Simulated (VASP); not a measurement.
# Co (P6/mmm) in VASP: a series of runs

The runs below take Co through single point, with PBE.

Everything below comes from runs of VASP 6.6.1. Logs are shortened: lines on timing, memory, paths and dates and some standing lists are left out, and cuts for length are marked.

### Step 1. The cell of the first run

The structure is hexagonal, space group P6/mmm (No. 191). Conventional cell: a = 3.910 Å, b = 3.910 Å, c = 2.396 Å, α = 90.00°, β = 90.00°, γ = 120.00°. Co (site symmetry 6/mmm) has 14 Co at 2.40 to 2.56 Å within 3.2 Å. Co (site symmetry -6m2) has 11 Co at 2.26 to 2.56 Å within 3.0 Å.

This isn't the form of Co at room conditions, which is hcp.

### Step 2. Single point, PBE (10.57 Å³/atom)

Contents of INCAR:

```
SYSTEM = Co
PREC = Accurate
ENCUT = 520
EDIFF = 1E-7
ISMEAR = -1
SIGMA = 0.1
LREAL = .False.
LASPH = .True.
NELM = 100
ALGO = Normal
ISIF = 2
LWAVE = .False.
LCHARG = .False.
GGA = PE
NBANDS = 20
```

Contents of KPOINTS:

```
regular mesh
0
Gamma
  11 11 15
  0 0 0
```

Contents of POSCAR:

```
Co
1.0
    3.9095844549      0.0000000000      0.0000000000
   -1.9547922275      3.3857994561      0.0000000000
    0.0000000000      0.0000000000      2.3964108189
Co
3
Direct
    0.0000000000      0.0000000000      0.0000000000
    0.3333333333      0.6666666667      0.5000000000
    0.6666666667      0.3333333333      0.5000000000
```

Potentials or basis: VASP PAW PBE potentials, release 64 (Co).

Command:

```bash
$ cat potpaw_PBE.64/Co/POTCAR > POTCAR
$ mpirun -np 1 vasp_std > vasp.out
```

OUTCAR:

```text
SYSTEM = Co
   PREC = Accurate
   ENCUT = 520
   EDIFF = 1E-7
   ISMEAR = -1
   LREAL = .False.
   LASPH = .True.
   NELM = 100
   ISIF = 2
   GGA = PE

 ion  position               nearest neighbor table
   1  0.000  0.000  0.000-   2 2.56   3 2.56   2 2.56   3 2.56   2 2.56   2 2.56   3 2.56   3 2.56
                             3 2.56   3 2.56   2 2.56   2 2.56
   2  0.333  0.667  0.500-   3 2.26   3 2.26   3 2.26   1 2.56   1 2.56   1 2.56   1 2.56   1 2.56
                             1 2.56
   3  0.667  0.333  0.500-   2 2.26   2 2.26   2 2.26   1 2.56   1 2.56   1 2.56   1 2.56   1 2.56
                             1 2.56

  LATTYP: Found a hexagonal cell.
 ALAT       =     3.9095844549
 C/A-ratio  =     0.6129579362

  Lattice vectors:

 A1 = (   3.9095844549,   0.0000000000,   0.0000000000)
 A2 = (  -1.9547922275,   3.3857994561,   0.0000000000)
 A3 = (   0.0000000000,   0.0000000000,   2.3964108189)

Analysis of symmetry for initial positions (statically):
=====================================================================
 Subroutine PRICEL returns:
 Original cell was already a primitive cell.

 Routine SETGRP: Setting up the symmetry group for a
 hexagonal supercell.

 Subroutine GETGRP returns: Found 24 space group operations
 (whereof 24 operations were pure point group operations)
 out of a pool of 24 trial point group operations.

The static configuration has the point symmetry D_6h.

Analysis of symmetry for dynamics (positions and initial velocities):
=====================================================================
 Subroutine PRICEL returns:
 Original cell was already a primitive cell.

 Routine SETGRP: Setting up the symmetry group for a
 hexagonal supercell.

 Subroutine GETGRP returns: Found 24 space group operations
 (whereof 24 operations were pure point group operations)
 out of a pool of 24 trial point group operations.

The dynamic configuration has the point symmetry D_6h.

 Subroutine INISYM returns: Found 24 space group operations
 (whereof 24 operations are pure point group operations),
 and found     1 'primitive' translations

----------------------------------------------------------------------------------------

                                     Primitive cell

  volume of cell :      31.7215

  direct lattice vectors                    reciprocal lattice vectors
     3.909584455  0.000000000  0.000000000     0.255781660  0.147675610  0.000000000
    -1.954792228  3.385799456  0.000000000     0.000000000  0.295351220  0.000000000
     0.000000000  0.000000000  2.396410819     0.000000000  0.000000000  0.417290722

  length of vectors
     3.909584455  3.909584455  2.396410819     0.295351220  0.295351220  0.417290722

  position of ions in fractional coordinates (direct lattice)
     0.000000000  0.000000000  0.000000000
     0.333333333  0.666666667  0.500000000
     0.666666667  0.333333333  0.500000000

  ion indices of the primitive-cell ions
   primitive index   ion index
                 1           1
                 2           2
                 3           3

----------------------------------------------------------------------------------------

 KPOINTS: regular mesh

Automatic generation of k-mesh.
 Grid dimensions read from file:
 generate k-points for:   11   11   15

 Generating k-lattice:

  Cartesian coordinates                     Fractional coordinates (reciprocal lattice)
     0.023252878  0.013425055  0.000000000     0.090909091  0.000000000  0.000000000
     0.000000000  0.026850111  0.000000000     0.000000000  0.090909091  0.000000000
     0.000000000  0.000000000  0.027819381     0.000000000  0.000000000  0.066666667

  Length of vectors
     0.026850111  0.026850111  0.027819381

  Shift w.r.t. Gamma in fractional coordinates (k-lattice)
     0.000000000  0.000000000  0.000000000

 Subroutine IBZKPT returns following result:
 ===========================================

 Found    128 irreducible k-points:

 Following reciprocal coordinates:
            Coordinates               Weight
  0.000000  0.000000  0.000000      1.000000
  0.090909  0.000000  0.000000      6.000000
  0.181818  0.000000  0.000000      6.000000
  0.272727  0.000000  0.000000      6.000000
  0.363636 -0.000000  0.000000      6.000000
  0.454545  0.000000  0.000000      6.000000
[... 16 lines left out ...]
  0.090909  0.090909  0.066667     12.000000
  0.181818  0.090909  0.066667     24.000000
 [... further k-points ...]
   k-points           NKPTS =    128   k-points in BZ     NKDIM =    128   number of bands    NBANDS=     20
   number of dos      NEDOS =    301   number of ions     NIONS =      3
   total plane-waves  NPLWV =  16200
   dimension x,y,z NGX =    30 NGY =   30 NGZ =   18
   dimension x,y,z NGXF=    60 NGYF=   60 NGZF=   36
   ions per type =               3
   NGX,Y,Z   is equivalent  to a cutoff of  12.76, 12.76, 12.49 a.u.
   NGXF,Y,Z  is equivalent  to a cutoff of  25.51, 25.51, 24.97 a.u.
 SYSTEM =  Co
   PREC   = accura    normal or accurate (medium, high low for compatibility)
   ISTART =      0    job   : 0-new  1-cont  2-samecut
   ICHARG =      2    charge: 1-file 2-atom 10-const
   ISPIN  =      1    spin polarized calculation?
   LNONCOLLINEAR =      F non collinear calculations
   LSORBIT =      F    spin-orbit coupling
   LASPH  =      T    aspherical Exc in radial PAW
   ENCUT  =  520.0 eV  38.22 Ry    6.18 a.u.   7.27  7.27  4.46*2*pi/ulx,y,z
   NELM   =    100;   NELMIN=  2; NELMDL= -5     # of ELM steps
   EDIFF  = 0.1E-06   stopping-criterion for ELM
   LREAL  =      F    real-space projection
   EDIFFG = 0.1E-05   stopping-criterion for IOM
   NSW    =      0    number of steps for IOM
   IBRION =     -1    ionic relax: 0-MD 1-quasi-New 2-CG
   NFREE  =      0    steps in history (QN), initial steepest desc. (CG)
   ISIF   =      2    stress and relaxation
   ISYM   =      2    0-nonsym 1-usesym 2-fastsym
   POTIM  = 0.5000    time-step for ionic-motion
   TEBEG  =    0.0;   TEEND  =   0.0 temperature during run
   PSTRESS=    0.0 pullay stress
   NELECT =      27.0000    total number of electrons
   NUPDOWN=      -1.0000    fix difference up-down
   EMIN   =  10.00;   EMAX   =-10.00  energy-range for DOS
   EFERMI =   0.00;   METHOD = LEGACY
   ISMEAR =    -1;   SIGMA  =   0.10  broadening in eV -4-tet -1-fermi 0-gaus
   EFERMI_NEDOS =   21; number of points for ismear=-14 and -15
   IALGO  =     38    algorithm
   IMIX   =      4    mixing-type and parameters
     AMIX     =   0.40;   BMIX     =  1.00
     AMIX_MAG =   1.60;   BMIX_MAG =  1.00
  volume/ion in A,a.u.               =      10.57        71.36
  Fermi-wavevector in a.u.,A,eV,Ry     =   1.551476  2.931864 32.750280  2.407078
  Thomas-Fermi vector in A             =   2.655990
   LORBIT       =      0    0 simple, 1 ext, 2 COOP (PROOUT), +10 PAW based schemes
   GGA     = PE    functional components
   LHFCALC =     F    Hartree Fock is set to
   AEXX    =    0.0000 exact exchange contribution
   IVDW    =     0    specifies the selected vdW correction
   LEPSILON=     F    determine dielectric tensor
   LRPA    =     F    only Hartree local field effects (RPA)
 non-spin polarized calculation
  energy-cutoff  :      520.00
  volume of cell :       31.72
 maximum number of plane-waves:       903
 NGX is ok and might be reduce to    30
   NGX = 15   NGY = 15   NGZ =  9

 number of electron      26.9999995 magnetization

 Free energy of the ion-electron system (eV)
  ---------------------------------------------------
  ext. energy  EPLUGINS =         0.00000000
  ---------------------------------------------------
  free energy    TOTEN  =       -20.17463295 eV

  energy without entropy =      -19.87187099  energy(sigma->0) =      -20.02325197

 E-fermi :  10.5450     XC(G=0): -13.5621

 val. band max:       10.5444589381   @ k =   0.3636   0.0909   0.0667
 cond. band min:      10.5476613949   @ k =   0.2727   0.2727   0.1333
 fundamental gap:      0.0032024568
 Fermi energy:        10.5450464655

 k-point     1 :       0.0000    0.0000    0.0000
  band No.  band energies     occupation
      1       1.5721      2.00000
      2       6.4117      2.00000
      3       7.6793      2.00000
      4       7.6793      2.00000
      5       7.6924      2.00000
      6       7.6924      2.00000
[... 12 lines left out ...]
     19      17.5671      0.00000
     20      17.5671      0.00000

 k-point     2 :       0.0909    0.0000    0.0000
  band No.  band energies     occupation
      1       1.6911      2.00000
      2       6.4238      2.00000
      3       7.3314      2.00000
      4       7.4861      2.00000
      5       7.7347      2.00000
      6       8.0041      2.00000
[... 12 lines left out ...]
     19      18.3886      0.00000
     20      19.0738      0.00000

 k-point     3 :       0.1818    0.0000    0.0000
  band No.  band energies     occupation
      1       2.0428      2.00000
      2       6.3973      2.00000
      3       6.9685      2.00000
      4       7.3965      2.00000
      5       7.4828      2.00000
      6       8.2071      2.00000
[... 12 lines left out ...]
     19      18.3766      0.00000
     20      20.6856      0.00000

 k-point     4 :       0.2727    0.0000    0.0000
  band No.  band energies     occupation
      1       2.6097      2.00000
      2       6.1776      2.00000
      3       6.6796      2.00000
      4       7.2496      2.00000
      5       7.4011      2.00000
      6       8.1392      2.00000
[... 429 lines left out ...]
 k-point    23 :       0.0909    0.0909    0.0667
  band No.  band energies     occupation
      1       2.0507      2.00000
      2       6.5034      2.00000
      3       7.1193      2.00000
      4       7.1897      2.00000
      5       7.8544      2.00000
      6       7.9554      2.00000
[... 12 lines left out ...]
     19      19.2600      0.00000
     20      19.3101      0.00000

 k-point    24 :       0.1818    0.0909    0.0667
  band No.  band energies     occupation
      1       2.5061      2.00000
      2       6.3654      2.00000
      3       6.8075      2.00000
      4       7.1322      2.00000
      5       7.7078      2.00000
      6       8.1642      2.00000
[... 12 lines left out ...]
     19      19.0168      0.00000
     20      20.6951      0.00000

 [... further k-points ...]

------------------------ aborting loop because EDIFF is reached ----------------------------------------

  FORCE on cell =-STRESS in cart. coord.  units (eV):
  Direction    XX          YY          ZZ          XY          YZ          ZX
  --------------------------------------------------------------------------------------
  -------------------------------------------------------------------------------------
  Total       -0.1610922     -0.1610922     -0.1013484      0.0000000      0.0000000      0.0000000
  in kB       -8.1363929     -8.1363929     -5.1188729      0.0000000      0.0000000      0.0000000
  external PRESSURE =      -7.1305529 kB  Pullay stress =       0.0000000 kB

 VOLUME and BASIS-vectors are now :
 -----------------------------------------------------------------------------
  energy-cutoff  :      520.00
  volume of cell :       31.72
      direct lattice vectors                 reciprocal lattice vectors
     3.909584455  0.000000000  0.000000000     0.255781660  0.147675610  0.000000000
    -1.954792228  3.385799456  0.000000000     0.000000000  0.295351220  0.000000000
     0.000000000  0.000000000  2.396410819     0.000000000  0.000000000  0.417290722

 POSITION                                       TOTAL-FORCE (eV/Angst)
 -----------------------------------------------------------------------------------
      0.00000      0.00000      0.00000         0.000000      0.000000      0.000000
     -0.00000      2.25720      1.19821         0.000000      0.000000     -0.000000
      1.95479      1.12860      1.19821        -0.000000      0.000000      0.000000
 -----------------------------------------------------------------------------------
    total drift:                               -0.000000      0.000000      0.000000

  FREE ENERGIE OF THE ION-ELECTRON SYSTEM (eV)
  ---------------------------------------------------
  free  energy   TOTEN  =       -20.1746329541 eV

  energy  without entropy=      -19.8718709899  energy(sigma->0) =      -20.02325197
```

Wall time 1.9 min (1 thread of AMD EPYC 7R43 (Zen 3), shared host); peak memory 0.16 GiB.

What came out:

```
Free energy            : -20.1746 eV
Pressure               : -0.7 GPa
Band gap on the k mesh : zero (an odd number of electrons rules out a gap without spin polarisation)
```

Stress tensor (GPa, compression positive):
```
-0.81  0.00  0.00
 0.00 -0.81  0.00
 0.00  0.00 -0.51
```

Levels at points of the mesh, in eV from the Fermi level:
```
           k point  band 12  band 13  band 14  band 15  band 16  band 17
(0.00, 0.00, 0.00)    -0.96    -0.92    -0.92     0.44     0.44     7.00
```

Caveat: the run has no spin polarisation. Spin polarisation is off, so any magnetic state and its effect on volume and gap are missing.

### Step 3. Single point, PBE (11.00 Å³/atom)

This run uses another cell than the first one, of 11.00 Å³/atom.

Contents of INCAR:

```
ALGO = Normal
EDIFF = 1E-6
ENCUT = 520
GGA = PE
ISIF = 2
ISMEAR = -1
LASPH = True
LCHARG = True
LELF = True
LREAL = False
LVHAR = True
LWAVE = False
NBANDS = 20
NELM = 60
PREC = Accurate
SIGMA = 0.1
```

Contents of KPOINTS:

```
k-points
0
Gamma
  11 11 15
```

Contents of POSCAR:

```
Co
1.0
    3.9610322555      0.0000000000      0.0000000000
   -1.9805161278      3.4303545584      0.0000000000
    0.0000000000      0.0000000000      2.4279461566
Co
3
Direct
    0.0000000000      0.0000000000      0.0000000000
    0.3333333333      0.6666666667      0.5000000000
    0.6666666667      0.3333333333      0.5000000000
```

Potentials or basis: VASP PAW PBE potentials, release 64 (Co).

Command:

```bash
$ cat potpaw_PBE.64/Co/POTCAR > POTCAR
$ mpirun -np 1 vasp_std > vasp.out
```

Wall time 1.7 min (1 thread of AMD EPYC 7R43 (Zen 3), shared host); peak memory 0.16 GiB.

The run converged. Its results:

| Property | Result |
| --- | --- |
| Free energy | -20.1343 eV |
| Pressure | -8.9 GPa |
| Band gap on the k mesh | zero (an odd number of electrons rules out a gap without spin polarisation) |

Stress tensor (GPa, compression positive):
```
-9.13  0.00  0.00
 0.00 -9.13  0.00
 0.00  0.00 -8.33
```

Levels at points of the mesh, in eV from the Fermi level:
```csv
k point,band 11,band 12,band 13,band 14,band 15,band 16,band 17,band 18
"(0.00, 0.00, 0.00)",-0.90,-0.90,-0.87,-0.87,0.42,0.42,6.79,6.79
```

Caveat: the cell stands under tension; the run has no spin polarisation. Spin polarisation is off, so any magnetic state and its effect on volume and gap are missing.

### Step 4. Single point, PBE (11.42 Å³/atom)

This run uses another cell than the first one, of 11.42 Å³/atom.

Contents of INCAR:

```
SYSTEM = Co
  PREC = Accurate
  ENCUT = 520
  EDIFF = 1E-6
  ISMEAR = -1
  SIGMA = 0.1
  LREAL = .FALSE.
  LASPH = .TRUE.
  NELM = 60
  ALGO = Normal
  ISIF = 2
  LWAVE = .FALSE.
  LCHARG = .FALSE.
  GGA = PE
  NBANDS = 20
```

Contents of KPOINTS:

```
Automatic mesh
0
G
  11 11 15
  0 0 0
```

Contents of POSCAR:

```
Co
1.0
    4.0111772276      0.0000000000      0.0000000000
   -2.0055886138      3.4737813782      0.0000000000
    0.0000000000      0.0000000000      2.4586829152
Co
3
Direct
    0.0000000000      0.0000000000      0.0000000000
    0.3333333333      0.6666666667      0.5000000000
    0.6666666667      0.3333333333      0.5000000000
```

Command:

```bash
$ cat potpaw_PBE.64/Co/POTCAR > POTCAR
$ mpirun -np 1 vasp_std > vasp.out
```

Run time: 1.9 min. Hardware: 1 thread of AMD EPYC 7R43 (Zen 3), shared host; peak memory 0.15 GiB.

It converged, with:

| Quantity | Value |
| --- | --- |
| Free energy | -20.0357 eV |
| Pressure | -15.4 GPa |
| Band gap on the k mesh | zero (an odd number of electrons rules out a gap without spin polarisation) |

Stress tensor (GPa, compression positive):
```
-15.82   0.00   0.00
  0.00 -15.82   0.00
  0.00   0.00 -14.62
```

Levels at points of the mesh, in eV from the Fermi level:
```tsv
k point	band 10	band 11	band 12	band 13	band 14	band 15	band 16	band 17	band 18	band 19
(0.00, 0.00, 0.00)	-1.35	-0.85	-0.85	-0.81	-0.81	0.39	0.39	6.59	6.59	6.61
```

Caveat: the cell stands under tension; the run has no spin polarisation. Spin polarisation is off, so any magnetic state and its effect on volume and gap are missing.

(Part 1 of 2 ends here.)
